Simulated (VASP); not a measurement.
Runs of VASP 6.6.1 on ZrBr. The structure is that of space group R-3m (No. 166), or close to it. The cells are those of the table. 

```tsv
task	cell	gap on the mesh (eV)	pressure (GPa)	largest force (eV/Å)
single point	a = 9.636 Å, angles 21.1°, 4 atoms	none	(b)	0.45
electric field gradients	a = 9.378 Å, angles 21.1°, 4 atoms	none	2.2	0.52
single point	a = 9.541 Å, angles 21.1°, 4 atoms	none	-2.3	0.47
electric field gradients	a = 9.509 Å, angles 21.1°, 4 atoms	none	-1.5	0.48
single point	a = 9.444 Å, angles 21.1°, 4 atoms	none	(a)	0.50
```

Alike in all rows: level LDA; potentials or basis VASP PAW LDA potentials, release 64 (Zr_sv, Br); no spin polarisation; k mesh 10 × 10 × 10; cutoff (eV) 520; smearing fermi-dirac 0.02 eV.

Task: Fill in the values left out.

Result: (a) 0.2; (b) -4.5.

Caveats: the cell stands under tension (at least some runs).

A k mesh can miss the band edges, and the runs leave out spin-orbit coupling on Br, Zr.

A gap of «none» marks levels without a gap at the run's occupations.

Cost: 5 timed runs behind this (inputs of 4 atoms) took 15 to 45 min of wall time each (median 21 min), on one MPI rank of Intel Xeon 6975P-C (Granite Rapids) or Intel Xeon Platinum 8259CL (Skylake/Cascade Lake). Launch command: `mpirun -np 1 vasp_std > vasp.out`. The hosts were shared, so the times are rough.
